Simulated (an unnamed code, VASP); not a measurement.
# ZnSe: VASP beside the unnamed code

```xyz
8
Lattice="4.0536 0.0000 0.0000 0.0000 5.7327 0.0000 0.0000 0.0000 22.0804" Properties=species:S:1:pos:R:3 pbc="T T T"
Zn    0.0000    4.7339    8.5095
Zn    2.0268    2.2828    9.8797
Zn    0.0000    5.1492   12.2007
Zn    2.0268    1.8675   13.5709
Se    2.0268    3.6117    7.8204
Se    0.0000    0.8370   10.0906
Se    2.0268    3.7033   11.9898
Se    0.0000    0.7453   14.2600
```

Alike in both runs: functional PBE; k mesh 6 × 5 × 1; occupations fermi-dirac, width 0.02 eV; no spin polarisation.

The unnamed code relaxed the structure, and its values are those at the end. VASP's run is a single point on that final structure, the one shown.

```csv
,VASP,unnamed code
version,VASP 6.6.1,unnamed code
potentials or method,"VASP PAW PBE potentials, release 64 (Zn, Se)","PAW with the unnamed code's default frozen-core files, scalar-relativistic"
plane-wave cutoff (eV),520,420
valence electrons in the cell,72,112
```

|  | VASP | unnamed code | unnamed code less VASP |
| --- | --- | --- | --- |
| gap on the k mesh at the Fermi level (eV) | 1.85 | 1.85 | 0.000 |
| rms of the force components (eV/Å) | 0.010 | 0.001 | -0.0088 |

VASP's potentials hold 72 valence electrons a cell and the unnamed code's 112, so a difference there can come from the potentials and not from the codes. The unnamed code's warnings: stress scf threshold loose.

Run times:

|  | VASP | unnamed code |
| --- | --- | --- |
| wall time | not given | 85 s |
| run on | 1 core | 3 threads |
| processor | Intel Xeon Platinum 8259CL (Skylake/Cascade Lake) | Intel Xeon Platinum 8488C (Sapphire Rapids) |
| launch command | `mpirun -np 1 vasp_std > vasp.out` | `dft run input.yaml --threads 3 --pin off --max-ram 8192MiB --backend cpu --events-out ev --progress --plain --runs-dir out` |

Each run was timed once on a shared host, so it is rough. The unnamed code's time covers its whole relaxation, of 7 steps. The unnamed code was a development build.
